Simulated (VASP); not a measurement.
# Hf2C5 in VASP: single point with PBE

Aim: the single point of Hf2C5 with PBE.

All numbers are computed with VASP 6.6.1; they aren't measurements. Logs are shortened: lines on timing, memory, paths and dates and some standing lists are left out, and cuts for length are marked.

## (1) The cell of the first run

The typed cell holds 7 atoms: a = 4.904 Å, b = 4.904 Å, c = 4.904 Å, α = 122.56°, β = 122.56°, γ = 85.62°.

The cell was generated, and may not be a known phase.

## (2) Single point, PBE

INCAR reads:

```
PREC     = Accurate       # precision mode
ENCUT    = 600            # plane-wave cutoff, eV
EDIFF    = 1E-6           # SCF threshold, eV
ISMEAR   = 0              # smearing method
SIGMA    = 0.2            # smearing width, eV
LREAL    = False          # projectors in reciprocal space
LASPH    = True           # aspherical terms in the spheres
NELM     = 120            # most SCF steps
ALGO     = Normal         # electronic algorithm
ISIF     = 2              # what is computed and relaxed
LWAVE    = False          # write WAVECAR
LCHARG   = False          # write CHGCAR
GGA      = PE             # functional
NBANDS   = 29             # bands
GGA_COMPAT= False
```

KPOINTS reads:

```
Automatic mesh
0
Gamma
  4 4 4
```

POSCAR reads:

```
Hf2C5
1.0
   -2.3565097629      2.3565097629      3.5977766506
    2.3565097629     -2.3565097629      3.5977766506
    2.3565097629      2.3565097629     -3.5977766506
Hf C
2 5
Direct
    0.6122584551      0.6122584551      0.0000000000
    0.2008012548      0.2008012548      0.0000000000
    0.6733092162      0.6733092162      0.5336048554
    0.1397043608      0.1397043608      0.4663951446
    0.6733092162      0.1397043608      0.0000000000
    0.1397043608      0.6733092162      0.0000000000
   -0.0935194440     -0.0935194440      0.0000000000
```

Potentials or basis: VASP PAW PBE potentials, release 64 (Hf_pv, C).

Started as:

```bash
cat potpaw_PBE.64/Hf_pv/POTCAR potpaw_PBE.64/C/POTCAR > POTCAR
mpirun -np 1 vasp_std > vasp.out
```

OUTCAR:

```text
PREC = Accurate
   ENCUT = 600
   EDIFF = 1E-6
   ISMEAR = 0
   LREAL = False
   LASPH = True
   NELM = 120
   ISIF = 2
   GGA = PE

 ion  position               nearest neighbor table
   1  0.612  0.612  0.000-   7 2.12   5 2.31   6 2.31   3 2.31   4 2.31   6 2.63   3 2.63   5 2.63
                             4 2.63   2 2.96   2 3.39   2 3.39   2 3.39   2 3.39
   2  0.201  0.201  0.000-   7 2.12   6 2.31   5 2.31   3 2.31   4 2.31   4 2.63   6 2.63   5 2.63
                             3 2.63   1 2.96   1 3.39   1 3.39   1 3.39   1 3.39
   3  0.673  0.673  0.534-   7 1.55   2 2.31   1 2.31   1 2.63   2 2.63
   4  0.140  0.140  0.466-   7 1.55   2 2.31   1 2.31   1 2.63   2 2.63
   5  0.673  0.140  0.000-   7 1.55   2 2.31   1 2.31   1 2.63   2 2.63
   6  0.140  0.673  0.000-   7 1.55   2 2.31   1 2.31   1 2.63   2 2.63
   7  0.906  0.906  0.000-   3 1.55   4 1.55   5 1.55   6 1.55   1 2.12   2 2.12

  LATTYP: Found a body centered tetragonal cell.
 ALAT       =     4.7130195258
 C/A-ratio  =     1.5267395481

  Lattice vectors:

 A1 = (  -2.3565097629,   2.3565097629,   3.5977766506)
 A2 = (   2.3565097629,  -2.3565097629,   3.5977766506)
 A3 = (   2.3565097629,   2.3565097629,  -3.5977766506)

Analysis of symmetry for initial positions (statically):
=====================================================================
 Subroutine PRICEL returns:
 Original cell was already a primitive cell.

 Routine SETGRP: Setting up the symmetry group for a
 body centered tetragonal supercell.

 Subroutine GETGRP returns: Found  8 space group operations
 (whereof  8 operations were pure point group operations)
 out of a pool of 16 trial point group operations.

The static configuration has the point symmetry C_4v.

Analysis of symmetry for dynamics (positions and initial velocities):
=====================================================================
 Subroutine PRICEL returns:
 Original cell was already a primitive cell.

 Routine SETGRP: Setting up the symmetry group for a
 body centered tetragonal supercell.

 Subroutine GETGRP returns: Found  8 space group operations
 (whereof  8 operations were pure point group operations)
 out of a pool of 16 trial point group operations.

The dynamic configuration has the point symmetry C_4v.

 Subroutine INISYM returns: Found  8 space group operations
 (whereof  8 operations are pure point group operations),
 and found     1 'primitive' translations

----------------------------------------------------------------------------------------

                                     Primitive cell

  volume of cell :      79.9158

  direct lattice vectors                    reciprocal lattice vectors
    -2.356509763  2.356509763  3.597776651     0.000000000  0.212178200  0.138974719
     2.356509763 -2.356509763  3.597776651     0.212178200  0.000000000  0.138974719
     2.356509763  2.356509763 -3.597776651     0.212178200  0.212178200  0.000000000

  length of vectors
     4.904107804  4.904107804  4.904107804     0.253640614  0.253640614  0.300065288

  position of ions in fractional coordinates (direct lattice)
     0.612258455  0.612258455  0.000000000
     0.200801255  0.200801255  0.000000000
     0.673309216  0.673309216  0.533604855
     0.139704361  0.139704361  0.466395145
     0.673309216  0.139704361  0.000000000
     0.139704361  0.673309216  0.000000000
     0.906480556  0.906480556  0.000000000

  ion indices of the primitive-cell ions
   primitive index   ion index
                 1           1
                 2           2
                 3           3
                 4           4
                 5           5
                 6           6
                 7           7

----------------------------------------------------------------------------------------

 KPOINTS: Automatic mesh

Automatic generation of k-mesh.
 Grid dimensions read from file:
 generate k-points for:    4    4    4

 Generating k-lattice:

  Cartesian coordinates                     Fractional coordinates (reciprocal lattice)
     0.000000000  0.053044550  0.034743680     0.250000000  0.000000000 -0.000000000
     0.053044550  0.000000000  0.034743680     0.000000000  0.250000000 -0.000000000
     0.053044550  0.053044550  0.000000000     0.000000000  0.000000000  0.250000000

  Length of vectors
     0.063410154  0.063410154  0.075016322

  Shift w.r.t. Gamma in fractional coordinates (k-lattice)
     0.000000000  0.000000000  0.000000000

 Subroutine IBZKPT returns following result:
 ===========================================

 Found     13 irreducible k-points:

 Following reciprocal coordinates:
            Coordinates               Weight
  0.000000  0.000000  0.000000      1.000000
  0.250000  0.000000  0.000000      8.000000
  0.500000  0.000000  0.000000      4.000000
  0.250000  0.250000  0.000000      8.000000
  0.500000  0.250000  0.000000     16.000000
 -0.250000  0.250000  0.000000      4.000000
  0.500000  0.500000  0.000000      2.000000
  0.250000  0.250000  0.250000      2.000000
 -0.250000  0.250000  0.250000      4.000000
  0.500000  0.500000  0.250000      4.000000
 -0.250000  0.500000  0.250000      8.000000
 -0.250000 -0.250000  0.250000      2.000000
  0.500000  0.500000  0.500000      1.000000
   k-points           NKPTS =     13   k-points in BZ     NKDIM =     13   number of bands    NBANDS=     29
   number of dos      NEDOS =    301   number of ions     NIONS =      7
   total plane-waves  NPLWV =  64000
   dimension x,y,z NGX =    40 NGY =   40 NGZ =   40
   dimension x,y,z NGXF=    80 NGYF=   80 NGZF=   80
   ions per type =               2   5
   NGX,Y,Z   is equivalent  to a cutoff of  13.56, 13.56, 13.56 a.u.
   NGXF,Y,Z  is equivalent  to a cutoff of  27.12, 27.12, 27.12 a.u.
 SYSTEM =  unknown system
   PREC   = accura    normal or accurate (medium, high low for compatibility)
   ISTART =      0    job   : 0-new  1-cont  2-samecut
   ICHARG =      2    charge: 1-file 2-atom 10-const
   ISPIN  =      1    spin polarized calculation?
   LNONCOLLINEAR =      F non collinear calculations
   LSORBIT =      F    spin-orbit coupling
   LASPH  =      T    aspherical Exc in radial PAW
   ENCUT  =  600.0 eV  44.10 Ry    6.64 a.u.   9.79  9.79  9.79*2*pi/ulx,y,z
   NELM   =    120;   NELMIN=  2; NELMDL= -5     # of ELM steps
   EDIFF  = 0.1E-05   stopping-criterion for ELM
   LREAL  =      F    real-space projection
   EDIFFG = 0.1E-04   stopping-criterion for IOM
   NSW    =      0    number of steps for IOM
   IBRION =     -1    ionic relax: 0-MD 1-quasi-New 2-CG
   NFREE  =      0    steps in history (QN), initial steepest desc. (CG)
   ISIF   =      2    stress and relaxation
   ISYM   =      2    0-nonsym 1-usesym 2-fastsym
   POTIM  = 0.5000    time-step for ionic-motion
   TEBEG  =    0.0;   TEEND  =   0.0 temperature during run
   PSTRESS=    0.0 pullay stress
   NELECT =      40.0000    total number of electrons
   NUPDOWN=      -1.0000    fix difference up-down
   EMIN   =  10.00;   EMAX   =-10.00  energy-range for DOS
   EFERMI =   0.00;   METHOD = LEGACY
   ISMEAR =     0;   SIGMA  =   0.20  broadening in eV -4-tet -1-fermi 0-gaus
   EFERMI_NEDOS =   21; number of points for ismear=-14 and -15
   IALGO  =     38    algorithm
   IMIX   =      4    mixing-type and parameters
     AMIX     =   0.40;   BMIX     =  1.00
     AMIX_MAG =   1.60;   BMIX_MAG =  1.00
  volume/ion in A,a.u.               =      11.42        77.04
  Fermi-wavevector in a.u.,A,eV,Ry     =   1.299822  2.456308 22.987555  1.689538
  Thomas-Fermi vector in A             =   2.431061
   LORBIT       =      0    0 simple, 1 ext, 2 COOP (PROOUT), +10 PAW based schemes
   GGA     = PE    functional components
   LHFCALC =     F    Hartree Fock is set to
   AEXX    =    0.0000 exact exchange contribution
   IVDW    =     0    specifies the selected vdW correction
   LEPSILON=     F    determine dielectric tensor
   LRPA    =     F    only Hartree local field effects (RPA)
 non-spin polarized calculation
 Gauss-broadening in eV      SIGMA  =   0.20
  energy-cutoff  :      600.00
  volume of cell :       79.92
 maximum number of plane-waves:      2690
   NGX = 19   NGY = 19   NGZ = 19

 number of electron      39.9999999 magnetization

 Free energy of the ion-electron system (eV)
  ---------------------------------------------------
  ext. energy  EPLUGINS =         0.00000000
  ---------------------------------------------------
  free energy    TOTEN  =       -57.55314984 eV

  energy without entropy =      -57.48150027  energy(sigma->0) =      -57.51732505

 E-fermi :   6.0011     XC(G=0): -11.5805

 val. band max:        5.9683353333   @ k =   0.2500   0.2500   0.0000
 cond. band min:       6.0609942967   @ k =   0.5000   0.5000   0.0000
 fundamental gap:      0.0926589634
 Fermi energy:         6.0010506379

 k-point     1 :       0.0000    0.0000    0.0000
  band No.  band energies     occupation
      1     -25.2057      2.00000
      2     -24.8939      2.00000
      3     -24.8939      2.00000
      4     -24.7830      2.00000
      5     -24.7595      2.00000
      6     -24.7595      2.00000
[... 21 lines left out ...]
     28       9.8584      0.00000
     29      10.1151      0.00000

 k-point     2 :       0.2500    0.0000    0.0000
  band No.  band energies     occupation
      1     -25.2033      2.00000
      2     -24.8910      2.00000
      3     -24.8803      2.00000
      4     -24.7924      2.00000
      5     -24.7755      2.00000
      6     -24.7738      2.00000
[... 21 lines left out ...]
     28      10.5888      0.00000
     29      10.8221      0.00000

 k-point     3 :       0.5000    0.0000    0.0000
  band No.  band energies     occupation
      1     -25.2003      2.00000
      2     -24.8914      2.00000
      3     -24.8601      2.00000
      4     -24.8009      2.00000
      5     -24.7981      2.00000
      6     -24.7860      2.00000
[... 286 lines left out ...]
      5     -24.7215      2.00000
      6     -24.7215      2.00000
[... 21 lines left out ...]
     28      10.9775      0.00000
     29      11.1760      0.00000

 k-point    13 :       0.5000    0.5000    0.5000
  band No.  band energies     occupation
      1     -25.2834      2.00000
      2     -24.9677      2.00000
      3     -24.9677      2.00000
      4     -24.7354      2.00000
      5     -24.6928      2.00000
      6     -24.6928      2.00000
[... 21 lines left out ...]
     28      11.1452      0.00000
     29      11.2543      0.00000

------------------------ aborting loop because EDIFF is reached ----------------------------------------

  FORCE on cell =-STRESS in cart. coord.  units (eV):
  Direction    XX          YY          ZZ          XY          YZ          ZX
  --------------------------------------------------------------------------------------
  -------------------------------------------------------------------------------------
  Total       -0.5006701     -0.5006701     -0.8228090      0.0000000      0.0000000      0.0000000
  in kB      -10.0375934    -10.0375934    -16.4959354      0.0000000      0.0000000      0.0000000
  external PRESSURE =     -12.1903741 kB  Pullay stress =       0.0000000 kB

 VOLUME and BASIS-vectors are now :
 -----------------------------------------------------------------------------
  energy-cutoff  :      600.00
  volume of cell :       79.92
      direct lattice vectors                 reciprocal lattice vectors
    -2.356509763  2.356509763  3.597776651     0.000000000  0.212178200  0.138974719
     2.356509763 -2.356509763  3.597776651     0.212178200  0.000000000  0.138974719
     2.356509763  2.356509763 -3.597776651     0.212178200  0.212178200  0.000000000

 POSITION                                       TOTAL-FORCE (eV/Angst)
 -----------------------------------------------------------------------------------
      0.00000      0.00000      4.40554         0.000000     -0.000000      0.002625
      0.00000      0.00000      1.44488         0.000000     -0.000000     -0.013388
      1.25745      1.25745      2.92504        -0.029317     -0.029317      0.000450
      1.09906      1.09906     -0.67274         0.029317      0.029317      0.000450
     -1.25745      1.25745      2.92504         0.029317     -0.029317      0.000450
      1.25745     -1.25745      2.92504        -0.029317      0.029317      0.000450
      0.00000      0.00000      6.52263         0.000000     -0.000000      0.008963
 -----------------------------------------------------------------------------------
    total drift:                                0.000000      0.000000      0.000017

  FREE ENERGIE OF THE ION-ELECTRON SYSTEM (eV)
  ---------------------------------------------------
  free  energy   TOTEN  =       -57.5531498386 eV

  energy  without entropy=      -57.4815002680  energy(sigma->0) =      -57.51732505
```

It took 40 s on 1 thread of Intel Xeon (Emerald Rapids), shared host; peak memory 0.25 GiB.

What came out:

```yaml
Free_energy: -57.5531 eV
Pressure: -1.2 GPa
Largest_force: 0.041 eV/Å
Band_gap_on_the_k_mesh: zero (bands 20 and 21 overlap by 2.08 eV)
```

Forces on the atoms (eV/Å):
```
Hf   0.000  0.000  0.003
Hf   0.000  0.000 -0.013
C   -0.029 -0.029  0.000
C    0.029  0.029  0.000
C    0.029 -0.029  0.000
C   -0.029  0.029  0.000
C    0.000  0.000  0.009
```

Stress tensor (GPa, compression positive):
```
-1.00  0.00  0.00
 0.00 -1.00  0.00
 0.00  0.00 -1.65
```

Caveat: the k points lie up to 0.40 Å⁻¹ apart, too coarse for converged energies and pressures of a metal; spin-orbit coupling is left out, which moves the levels of the heavy elements.

The gap in the log of VASP goes by the Fermi energy; the results here count the filled bands.